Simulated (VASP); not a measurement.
# H20CO9 in VASP: a series of runs

Runs on H20CO9. Level: PBE. Tasks: single point.

Everything below comes from runs of VASP 6.6.1. Logs are shortened: lines on timing, memory, paths and dates and some standing lists are left out, and cuts for length are marked.

**1. The cell of the first run**

The cell holds a disordered packing, 30 atoms: a = 6.746 Å, b = 6.746 Å, c = 6.746 Å, α = 90.00°, β = 90.00°, γ = 90.00°.

**2. Single point, PBE**

Input file INCAR:

```
PREC     = Accurate       # precision mode
ENCUT    = 520            # plane-wave cutoff, eV
EDIFF    = 1E-6           # SCF threshold, eV
ISMEAR   = -1             # smearing method
SIGMA    = 0.02           # smearing width, eV
LREAL    = False          # projectors in reciprocal space
LASPH    = True           # aspherical terms in the spheres
NELM     = 120            # most SCF steps
ALGO     = Normal         # electronic algorithm
ISIF     = 2              # what is computed and relaxed
LWAVE    = False          # write WAVECAR
LCHARG   = False          # write CHGCAR
GGA      = PE             # functional
NBANDS   = 60             # bands
GGA_COMPAT= False
```

Input file KPOINTS:

```
Automatic mesh
0
Gamma
  1 1 1
```

Input file POSCAR:

```
H20CO9
1.0
    6.7459970000      0.0000000000      0.0000000000
    0.0000000000      6.7459970000      0.0000000000
    0.0000000000      0.0000000000      6.7459970000
O H C
9 20 1
Direct
    0.4859919149      0.3945154438      0.7299291713
    0.5238217568      0.6077381890      0.1036911223
    0.0499851986      0.5046696582      0.7540323543
    0.4387639070      0.7093984773      0.4664840497
    0.7311447070     -0.0268603736      0.1306997320
    1.0413138340      0.9959239531      0.3782391246
   -0.0168247925      0.4796770589      0.2753929478
    0.8294845076      0.1182034323      0.7521201092
    0.1490365323     -0.1142603532     -0.0158760818
    0.4679219395      0.4951529033      0.6160690555
    0.3608362115      0.3955382725      0.7909876035
    0.5670325676      0.7412395825      0.0745923842
    0.5006228138      0.5467983457     -0.0261043697
    0.0717758991      0.5123186387      0.6143495172
    0.0037651959      0.3681294255      0.7589834386
    0.4587905983      0.6647349532      0.3265640349
    0.5062706076      0.8339167658      0.4526388019
    0.8447972924     -0.0620960845      0.2007709164
    0.7863478149      0.0366439534      0.0061073256
    1.0411063035      1.1406171690      0.3251557924
    1.1714947398      0.9332052771      0.3647644670
    0.0565075852      0.5402611356      0.1716870019
   -0.1351171665      0.5715685910      0.2876520698
    0.7258230325      0.1638304909      0.6773498417
    0.8916102394      0.0289801493      0.6613699947
    0.2090128412      0.0982212118     -0.2161133484
    0.1049214816     -0.1901423911     -0.1259858254
    0.3322562996      0.1063741949      0.0242514190
    0.4205456955     -0.0756300366     -0.1736140707
    0.2893123137      0.0147643113     -0.1019122896
```

Potentials or basis: VASP PAW PBE potentials, release 64 (O, H, C).

Launch:

```sh
$ cat potpaw_PBE.64/O/POTCAR potpaw_PBE.64/H/POTCAR potpaw_PBE.64/C/POTCAR > POTCAR
$ mpirun -np 1 vasp_gam > vasp.out
```

OUTCAR:

```text
PREC = Accurate
   ENCUT = 520
   EDIFF = 1E-6
   ISMEAR = -1
   LREAL = False
   LASPH = True
   NELM = 120
   ISIF = 2
   GGA = PE

 ion  position               nearest neighbor table
   1  0.486  0.395  0.730-  11 0.94  10 1.03
   2  0.524  0.608  0.104-  12 0.97  13 0.98
   3  0.050  0.505  0.754-  14 0.96  15 0.97
   4  0.439  0.709  0.466-  17 0.96  16 1.00
   5  0.731  0.973  0.131-  18 0.93  19 1.01
   6  0.041  0.996  0.378-  21 0.98  20 1.04
   7  0.983  0.480  0.275-  22 0.95  23 1.01
   8  0.829  0.118  0.752-  24 0.92  25 0.96
   9  0.149  0.886  0.984-  27 0.95  30 1.41
  10  0.468  0.495  0.616-   1 1.03
  11  0.361  0.396  0.791-   1 0.94
  12  0.567  0.741  0.075-   2 0.97
  13  0.501  0.547  0.974-   2 0.98
  14  0.072  0.512  0.614-   3 0.96
  15  0.004  0.368  0.759-   3 0.97
[... 12 lines left out ...]
  28  0.332  0.106  0.024-  30 1.09
  29  0.421  0.924  0.826-  30 1.18
  30  0.289  0.015  0.898-  28 1.09  26 1.10  29 1.18   9 1.41

  LATTYP: Found a simple cubic cell.
 ALAT       =     6.7459970000

  Lattice vectors:

 A1 = (   6.7459970000,   0.0000000000,   0.0000000000)
 A2 = (   0.0000000000,   6.7459970000,   0.0000000000)
 A3 = (   0.0000000000,   0.0000000000,   6.7459970000)

Analysis of symmetry for initial positions (statically):
=====================================================================
 Subroutine PRICEL returns:
 Original cell was already a primitive cell.

 Routine SETGRP: Setting up the symmetry group for a
 simple cubic supercell.

 Subroutine GETGRP returns: Found  1 space group operations
 (whereof  1 operations were pure point group operations)
 out of a pool of 48 trial point group operations.

The static configuration has the point symmetry C_1 .

Analysis of symmetry for dynamics (positions and initial velocities):
=====================================================================
 Subroutine PRICEL returns:
 Original cell was already a primitive cell.

 Routine SETGRP: Setting up the symmetry group for a
 simple cubic supercell.

 Subroutine GETGRP returns: Found  1 space group operations
 (whereof  1 operations were pure point group operations)
 out of a pool of 48 trial point group operations.

The dynamic configuration has the point symmetry C_1 .

 Subroutine INISYM returns: Found  1 space group operations
 (whereof  1 operations are pure point group operations),
 and found     1 'primitive' translations

----------------------------------------------------------------------------------------

                                     Primitive cell

  volume of cell :     307.0000

  direct lattice vectors                    reciprocal lattice vectors
     6.745997000  0.000000000  0.000000000     0.148236058  0.000000000  0.000000000
     0.000000000  6.745997000  0.000000000     0.000000000  0.148236058  0.000000000
     0.000000000  0.000000000  6.745997000     0.000000000  0.000000000  0.148236058

  length of vectors
     6.745997000  6.745997000  6.745997000     0.148236058  0.148236058  0.148236058

  position of ions in fractional coordinates (direct lattice)
     0.485991915  0.394515444  0.729929171
     0.523821757  0.607738189  0.103691122
     0.049985199  0.504669658  0.754032354
     0.438763907  0.709398477  0.466484050
     0.731144707  0.973139626  0.130699732
     0.041313834  0.995923953  0.378239125
[... 22 lines left out ...]
     0.420545696  0.924369963  0.826385929
     0.289312314  0.014764311  0.898087710

  ion indices of the primitive-cell ions
   primitive index   ion index
                 1           1
                 2           2
                 3           3
                 4           4
                 5           5
                 6           6
[... 22 lines left out ...]
                29          29
                30          30

----------------------------------------------------------------------------------------

 KPOINTS: Automatic mesh

Automatic generation of k-mesh.
 Grid dimensions read from file:
 generate k-points for:    1    1    1

 Generating k-lattice:

  Cartesian coordinates                     Fractional coordinates (reciprocal lattice)
     0.148236058  0.000000000  0.000000000     1.000000000  0.000000000  0.000000000
     0.000000000  0.148236058  0.000000000     0.000000000  1.000000000  0.000000000
     0.000000000  0.000000000  0.148236058     0.000000000  0.000000000  1.000000000

  Length of vectors
     0.148236058  0.148236058  0.148236058

  Shift w.r.t. Gamma in fractional coordinates (k-lattice)
     0.000000000  0.000000000  0.000000000

 Subroutine IBZKPT returns following result:
 ===========================================

 Found      1 irreducible k-points:

 Following reciprocal coordinates:
            Coordinates               Weight
  0.000000  0.000000  0.000000      1.000000
   k-points           NKPTS =      1   k-points in BZ     NKDIM =      1   number of bands    NBANDS=     60
   number of dos      NEDOS =    301   number of ions     NIONS =     30
   total plane-waves  NPLWV = 125000
   dimension x,y,z NGX =    50 NGY =   50 NGZ =   50
   dimension x,y,z NGXF=   100 NGYF=  100 NGZF=  100
   ions per type =               9  20   1
   NGX,Y,Z   is equivalent  to a cutoff of  12.32, 12.32, 12.32 a.u.
   NGXF,Y,Z  is equivalent  to a cutoff of  24.64, 24.64, 24.64 a.u.
 SYSTEM =  unknown system
   PREC   = accura    normal or accurate (medium, high low for compatibility)
   ISTART =      0    job   : 0-new  1-cont  2-samecut
   ICHARG =      2    charge: 1-file 2-atom 10-const
   ISPIN  =      1    spin polarized calculation?
   LNONCOLLINEAR =      F non collinear calculations
   LSORBIT =      F    spin-orbit coupling
   LASPH  =      T    aspherical Exc in radial PAW
   ENCUT  =  520.0 eV  38.22 Ry    6.18 a.u.  12.54 12.54 12.54*2*pi/ulx,y,z
   NELM   =    120;   NELMIN=  2; NELMDL= -5     # of ELM steps
   EDIFF  = 0.1E-05   stopping-criterion for ELM
   LREAL  =      F    real-space projection
   EDIFFG = 0.1E-04   stopping-criterion for IOM
   NSW    =      0    number of steps for IOM
   IBRION =     -1    ionic relax: 0-MD 1-quasi-New 2-CG
   NFREE  =      0    steps in history (QN), initial steepest desc. (CG)
   ISIF   =      2    stress and relaxation
   ISYM   =      2    0-nonsym 1-usesym 2-fastsym
   POTIM  = 0.5000    time-step for ionic-motion
   TEBEG  =    0.0;   TEEND  =   0.0 temperature during run
   PSTRESS=    0.0 pullay stress
   NELECT =      78.0000    total number of electrons
   NUPDOWN=      -1.0000    fix difference up-down
   EMIN   =  10.00;   EMAX   =-10.00  energy-range for DOS
   EFERMI =   0.00;   METHOD = LEGACY
   ISMEAR =    -1;   SIGMA  =   0.02  broadening in eV -4-tet -1-fermi 0-gaus
   EFERMI_NEDOS =   21; number of points for ismear=-14 and -15
   IALGO  =     38    algorithm
   IMIX   =      4    mixing-type and parameters
     AMIX     =   0.40;   BMIX     =  1.00
     AMIX_MAG =   1.60;   BMIX_MAG =  1.00
  volume/ion in A,a.u.               =      10.23        69.06
  Fermi-wavevector in a.u.,A,eV,Ry     =   1.036876  1.959412 14.627789  1.075112
  Thomas-Fermi vector in A             =   2.171288
   LORBIT       =      0    0 simple, 1 ext, 2 COOP (PROOUT), +10 PAW based schemes
   GGA     = PE    functional components
   LHFCALC =     F    Hartree Fock is set to
   AEXX    =    0.0000 exact exchange contribution
   IVDW    =     0    specifies the selected vdW correction
   LEPSILON=     F    determine dielectric tensor
   LRPA    =     F    only Hartree local field effects (RPA)
 non-spin polarized calculation
  energy-cutoff  :      520.00
  volume of cell :      307.00
 maximum number of plane-waves:      4145
 NGX is ok and might be reduce to    50

 number of electron      78.0000001 magnetization

 Free energy of the ion-electron system (eV)
  ---------------------------------------------------
  ext. energy  EPLUGINS =         0.00000000
  ---------------------------------------------------
  free energy    TOTEN  =      -145.87305258 eV

  energy without entropy =     -145.87305258  energy(sigma->0) =     -145.87305258

 E-fermi :  -2.4660     XC(G=0):  -6.7396

 val. band max:       -3.0504649353   @ k =   0.0000   0.0000   0.0000
 cond. band min:       0.9059430162   @ k =   0.0000   0.0000   0.0000
 fundamental gap:      3.9564079514
 Fermi energy:        -2.4660165545

 k-point     1 :       0.0000    0.0000    0.0000
  band No.  band energies     occupation
      1     -23.1709      2.00000
      2     -22.6992      2.00000
      3     -22.6127      2.00000
      4     -22.3121      2.00000
      5     -22.1692      2.00000
      6     -22.0752      2.00000
[... 43 lines left out ...]
     50       6.1346      0.00000
     51       6.1842      0.00000
 [bands above 51 left out]

------------------------ aborting loop because EDIFF is reached ----------------------------------------

  FORCE on cell =-STRESS in cart. coord.  units (eV):
  Direction    XX          YY          ZZ          XY          YZ          ZX
  --------------------------------------------------------------------------------------
  -------------------------------------------------------------------------------------
  Total        7.0278116      0.1227694      3.6439321      3.2505110      0.2608000      2.1837893
  in kB       36.6768697      0.6407111     19.0170184     16.9638252      1.3610678     11.3967990
  external PRESSURE =      18.7781997 kB  Pullay stress =       0.0000000 kB

 VOLUME and BASIS-vectors are now :
 -----------------------------------------------------------------------------
  energy-cutoff  :      520.00
  volume of cell :      307.00
      direct lattice vectors                 reciprocal lattice vectors
     6.745997000  0.000000000  0.000000000     0.148236058  0.000000000  0.000000000
     0.000000000  6.745997000  0.000000000     0.000000000  0.148236058  0.000000000
     0.000000000  0.000000000  6.745997000     0.000000000  0.000000000  0.148236058

 POSITION                                       TOTAL-FORCE (eV/Angst)
 -----------------------------------------------------------------------------------
      3.27850      2.66140      4.92410         1.584720      1.069387     -1.922066
      3.53370      4.09980      0.69950        -0.134280     -0.488191      0.096721
      0.33720      3.40450      5.08670         0.277716     -0.121743      0.533370
      2.95990      4.78560      3.14690        -0.328342     -0.136248     -0.474531
      4.93230      6.56480      0.88170        -2.056044      0.964470     -2.418433
      0.27870      6.71850      2.55160        -0.226571      2.104776      0.018925
[... 22 lines left out ...]
      2.83700      6.23580      5.57480        -1.204235      1.277210      0.868797
      1.95170      0.09960      6.05850         0.903330     -0.778295     -0.480771
 -----------------------------------------------------------------------------------
    total drift:                               -0.000444     -0.003334      0.002350

  FREE ENERGIE OF THE ION-ELECTRON SYSTEM (eV)
  ---------------------------------------------------
  free  energy   TOTEN  =      -145.8730525839 eV

  energy  without entropy=     -145.8730525839  energy(sigma->0) =     -145.87305258
```

It took 80 s on 1 thread of Intel Xeon 8259CL, shared host; peak memory 0.32 GiB.

Results:

* Free energy: -145.8731 eV
* Pressure: 1.9 GPa
* Largest force: 3.903 eV/Å

Forces on the atoms (eV/Å):
```
O    1.585  1.069 -1.922
O   -0.134 -0.488  0.097
O    0.278 -0.122  0.533
O   -0.328 -0.136 -0.475
O   -2.056  0.964 -2.418
O   -0.227  2.105  0.019
O   -1.897  0.511  1.248
O    2.265 -0.587  2.023
O   -0.097 -0.324  0.627
H    0.390 -0.722  1.298
H   -2.027 -0.191  0.573
H    0.633  0.891 -0.157
H    0.223 -0.263 -0.066
H    0.269  0.597 -1.248
H   -0.624 -0.405  0.602
H   -0.422 -0.773 -0.105
H    0.471  0.816  0.599
H    2.250 -0.590  1.445
H   -0.725 -0.562  0.842
H    0.400 -2.308  0.787
H   -0.137  0.356 -0.188
H    0.814  0.550 -0.990
H    1.127 -1.309 -0.229
H   -3.161  1.759 -1.465
H    0.937 -0.814 -0.717
H    0.548  0.384 -0.172
H   -0.767 -1.296 -0.569
H    0.713  0.387 -0.360
H   -1.204  1.277  0.869
C    0.903 -0.778 -0.481
```

Stress tensor (GPa, compression positive):
```
3.67 1.70 1.14
1.70 0.06 0.14
1.14 0.14 1.90
```

Levels at points of the mesh, in eV from the Fermi level:
```
           k point  band 37  band 38  band 39  band 40  band 41  band 42
(0.00, 0.00, 0.00)    -1.50    -1.07    -0.58     3.37     5.99     6.39
```

Caveat: the k points lie up to 0.93 Å⁻¹ apart, too coarse for converged energies, forces and pressures; the atoms stand as in a frame of molecular dynamics.

(Part 1 of 2 ends here.)
